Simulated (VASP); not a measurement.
# Al9H in VASP: further runs, part 2 of 2

VASP 6.6.1. The steps go on from the part before.

## Step 3: Single point, PBE

Input file INCAR:

```
SYSTEM = Al9H
ALGO = Normal
DIPOL = 0.5 0.5 0.296
EDIFF = 1E-6
ENCUT = 520
GGA = PE
IDIPOL = 3
ISIF = 2
ISMEAR = 0
LASPH = .TRUE.
LCHARG = .FALSE.
LDIPOL = .TRUE.
LREAL = Auto
LWAVE = .FALSE.
NBANDS = 44
NELM = 80
PREC = Accurate
SIGMA = 0.1
```

Input file KPOINTS:

```
k-points
0
G
  5 3 1
  0 0 0
```

Input file POSCAR:

```
Al9H
1.0
    5.7070863106      0.0000000000      0.0000000000
   -1.4267715776      9.7014842380      0.0000000000
    0.0000000000      0.0000000000     22.7903703519
Al H
18 2
Direct
    0.2662216041      0.0648864163      0.1755127248
    0.7662216041      0.0648864163      0.1755127248
    0.3354806058      0.3419224231      0.2192029854
    0.8354806058      0.3419224231      0.2192029854
    0.1493324061      0.5973296244      0.2279410375
    0.6493324061      0.5973296244      0.2279410375
    0.4631842064      0.8527368258      0.2366790896
    0.9631842065      0.8527368258      0.2366790896
    0.0319772093      0.1277109169      0.2808262502
    0.5319772093      0.1277109169      0.2808262502
    0.0997917601      0.4042231294      0.3301071124
    0.5997917601      0.4042231294      0.3301071124
    0.4144000537      0.6596656514      0.3369822081
    0.9144000537      0.6596656514      0.3369822081
    0.2263076916      0.9110819252      0.3449259130
    0.7263076916      0.9110819252      0.3449259130
    0.2962427243      0.1814072004      0.3857054631
    0.7962427243      0.1814072004      0.3857054631
    0.6062643800      0.3863895871      0.4194916627
    0.6062643800      0.4628746302      0.4194916627
```

Potentials or basis: VASP PAW PBE potentials, release 64 (Al, H).

Launch:

```bash
$ cat potpaw_PBE.64/Al/POTCAR potpaw_PBE.64/H/POTCAR > POTCAR
$ mpirun -np 1 vasp_std > vasp.out
```

OUTCAR:

```text
SYSTEM = Al9H
   EDIFF = 1E-6
   ENCUT = 520
   GGA = PE
   ISIF = 2
   ISMEAR = 0
   LASPH = .TRUE.
   LREAL = Auto
   NELM = 80
   PREC = Accurate

 ion  position               nearest neighbor table
   1  0.266  0.065  0.176-   2 2.85   2 2.85   9 2.86  10 2.86   7 2.87   8 2.87   3 2.87
   2  0.766  0.065  0.176-   1 2.85   1 2.85  10 2.86   9 2.86   8 2.87   7 2.87   4 2.87
   3  0.335  0.342  0.219-   4 2.85   4 2.85   6 2.87   5 2.87   1 2.87   9 2.89  10 2.89  12 2.96
                            11 2.97
   4  0.835  0.342  0.219-   3 2.85   3 2.85   5 2.87   6 2.87   2 2.87  10 2.89   9 2.89  11 2.96
[... 600 lines left out ...]
  in kB      -14.6923497    -14.0011199      2.5687268      0.0998439     -0.0068809      0.0541640
  external PRESSURE =      -8.7082476 kB  Pullay stress =       0.0000000 kB

 VOLUME and BASIS-vectors are now :
 -----------------------------------------------------------------------------
  energy-cutoff  :      520.00
  volume of cell :     1261.84
      direct lattice vectors                 reciprocal lattice vectors
     5.707086311  0.000000000  0.000000000     0.175220760  0.025769253  0.000000000
    -1.426771578  9.701484238  0.000000000     0.000000000  0.103077011  0.000000000
     0.000000000  0.000000000 22.790370352     0.000000000  0.000000000  0.043878181

 POSITION                                       TOTAL-FORCE (eV/Angst)
 -----------------------------------------------------------------------------------
      1.42677      0.62949      4.00000        -0.070109      0.132766      0.024590
      4.28031      0.62949      4.00000         0.060794      0.152843      0.002812
      1.42677      3.31715      4.99572        -0.014234      0.012093     -0.002621
      4.28031      3.31715      4.99572         0.027675      0.007981     -0.006616
      0.00000      5.79498      5.19486        -0.007460     -0.117145      0.040309
      2.85354      5.79498      5.19486         0.003787     -0.081611      0.033217
[... 12 lines left out ...]
      2.90871      3.74855      9.56037         0.121771     -0.713184      0.643094
      2.79959      4.49057      9.56037        -0.109099      1.138128      0.379560
 -----------------------------------------------------------------------------------
    total drift:                               -0.007964     -0.032455     -0.007094

  FREE ENERGIE OF THE ION-ELECTRON SYSTEM (eV)
  ---------------------------------------------------
  free  energy   TOTEN  =       -67.3897119292 eV

  energy  without entropy=      -67.3398473355  energy(sigma->0) =      -67.36477963

 vacuum level on the upper side and lower side of the slab         2.843         2.987
```

It took 12 min on 1 thread of AMD EPYC 9R45 (Zen 5), shared host; peak memory 1.2 GiB.

What came out:

| Property | Result |
| --- | --- |
| Free energy | -67.3897 eV |
| Largest force | 1.205 eV/Å |
| Band gap on the k mesh | zero (bands 28 and 29 overlap by 0.65 eV) |

Forces on the atoms (eV/Å):
```
Al  -0.070  0.133  0.025
Al   0.061  0.153  0.003
Al  -0.014  0.012 -0.003
Al   0.028  0.008 -0.007
Al  -0.007 -0.117  0.040
Al   0.004 -0.082  0.033
Al  -0.005 -0.092 -0.142
Al   0.006 -0.075 -0.126
Al  -0.002  0.021  0.010
Al  -0.012  0.049  0.002
Al   0.022 -0.021 -0.014
Al  -0.013 -0.013 -0.450
Al  -0.048 -0.034 -0.079
Al   0.030 -0.033 -0.090
Al   0.008  0.045 -0.014
Al  -0.003  0.062  0.003
Al  -0.075 -0.217 -0.105
Al   0.078 -0.225 -0.111
H    0.122 -0.713  0.643
H   -0.109  1.138  0.380
```

## Step 4: Single point, PBE

Input file INCAR:

```
SYSTEM = Al9H
PREC = Accurate
ENCUT = 520
EDIFF = 1E-6
ISMEAR = 0
SIGMA = 0.1
LREAL = Auto
LASPH = .TRUE.
NELM = 60
ALGO = Normal
ISIF = 2
LWAVE = .FALSE.
LCHARG = .TRUE.
LDIPOL = .TRUE.
IDIPOL = 3
DIPOL = 0.5 0.5 0.299
GGA = PE
LELF = .TRUE.
LVHAR = .TRUE.
LVACPOTAV = .TRUE.
NBANDS = 44
```

Input file KPOINTS:

```
Automatic mesh
0
G
  5 3 1
  0 0 0
```

Edit POSCAR of step 3 so:

```diff
@@ -26,3 +26,3 @@
     0.7962427243      0.1814072004      0.3857054631
-    0.6062643800      0.3863895871      0.4194916627
-    0.6062643800      0.4628746302      0.4194916627
+    0.6062643800      0.3863895871      0.4475736986
+    0.6062643800      0.4628746302      0.4475736986
```

Launch:

```bash
$ cat potpaw_PBE.64/Al/POTCAR potpaw_PBE.64/H/POTCAR > POTCAR
$ mpirun -np 1 vasp_std > vasp.out
```

Run time: 13 min. Hardware: 1 thread of AMD EPYC 9R45 (Zen 5), shared host; peak memory 1.2 GiB.

The run converged. Its results:

```
Free energy            : -67.8422 eV
Largest force          : 0.452 eV/Å
Band gap on the k mesh : zero (bands 28 and 29 overlap by 0.73 eV)
```

Forces on the atoms (eV/Å):
```
Al  -0.021  0.133  0.023
Al   0.009  0.144  0.019
Al   0.023  0.037  0.055
Al  -0.012  0.033  0.045
Al   0.002 -0.098  0.039
Al  -0.006 -0.096  0.018
Al  -0.001 -0.090 -0.133
Al   0.005 -0.083 -0.118
Al  -0.002  0.013  0.003
Al  -0.002  0.018 -0.021
Al   0.012 -0.018  0.003
Al  -0.004 -0.030 -0.182
Al  -0.008 -0.035 -0.020
Al  -0.004 -0.030 -0.025
Al   0.003  0.015 -0.009
Al  -0.005  0.025 -0.002
Al  -0.012 -0.081 -0.064
Al   0.020 -0.092 -0.064
H    0.033 -0.163  0.219
H   -0.030  0.397  0.214
```

Levels at points of the mesh, in eV from the Fermi level:
```tsv
k point	band 24	band 25	band 26	band 27	band 28	band 29	band 30	band 31	band 32	band 33
(0.00, 0.00, 0.00)	-1.51	-1.11	-1.07	-0.94	-0.62	-0.58	-0.28	0.11	0.95	1.25
```

## Step 5: Single point, PBE

Input file INCAR:

```
SYSTEM = Al9H
ALGO = Normal ; DIPOL = 0.5 0.5 0.301
EDIFF = 1E-7 ; ENCUT = 520
GGA = PE ; IDIPOL = 3
ISIF = 2 ; ISMEAR = 0
LASPH = .TRUE. ; LCHARG = .FALSE.
LDIPOL = .TRUE. ; LREAL = Auto
LWAVE = .FALSE. ; NBANDS = 44
NELM = 80 ; PREC = Accurate
SIGMA = 0.1
```

Input file KPOINTS:

```
k-points
0
G
  5 3 1
  0 0 0
```

Edit POSCAR of step 4 so:

```diff
@@ -26,3 +26,3 @@
     0.7962427243      0.1814072004      0.3857054631
-    0.6062643800      0.3863895871      0.4475736986
-    0.6062643800      0.4628746302      0.4475736986
+    0.6062643800      0.3863895871      0.4756557346
+    0.6062643800      0.4628746302      0.4756557346
```

Launch:

```bash
$ cat potpaw_PBE.64/Al/POTCAR potpaw_PBE.64/H/POTCAR > POTCAR
$ mpirun -np 1 vasp_std > vasp.out
```

It took 13 min on 1 thread of AMD EPYC 9R45 (Zen 5), shared host; peak memory 1.2 GiB.

Results (log left out):

| Item | Value |
| --- | --- |
| Free energy | -68.0005 eV |
| Largest force | 0.157 eV/Å |
| Band gap on the k mesh | zero (bands 28 and 29 overlap by 0.73 eV) |

Forces in eV/Å, atoms in the order of the input:
```
Al  -0.008  0.146  0.028
Al  -0.005  0.148  0.028
Al   0.016  0.037  0.066
Al  -0.005  0.036  0.061
Al   0.001 -0.081  0.034
Al  -0.004 -0.085  0.027
Al   0.001 -0.096 -0.124
Al   0.004 -0.093 -0.119
Al  -0.001  0.009  0.000
Al   0.000  0.008 -0.013
Al   0.006 -0.014  0.003
Al   0.001 -0.019 -0.044
Al  -0.004 -0.019 -0.004
Al  -0.006 -0.017 -0.006
Al  -0.001  0.004 -0.002
Al  -0.004  0.009 -0.001
Al   0.002 -0.024 -0.022
Al   0.004 -0.028 -0.022
H    0.011 -0.058  0.043
H   -0.010  0.136  0.070
```

Levels at points of the mesh, in eV from the Fermi level:
```csv
k point,band 25,band 26,band 27,band 28,band 29,band 30,band 31,band 32
"(0.00, 0.00, 0.00)",-1.12,-1.08,-0.94,-0.62,-0.58,-0.27,0.11,0.94
```

## Step 6: Summary

| cell | gap on the mesh (eV) | largest force (eV/Å) |
| --- | --- | --- |
| as given, atomic positions A | none | 1.38 |
| as given, atomic positions B | none | 1.20 |
| as given, atomic positions C | none | 0.45 |
| as given, atomic positions D | none | 0.16 |

Alike in all rows: task single point; level PBE; potentials or basis VASP PAW PBE potentials, release 64 (Al, H); no spin polarisation; k mesh 5 × 3 × 1; cutoff (eV) 520; smearing gaussian 0.1 eV.

Absolute energies hang on the potentials; compare differences alone.
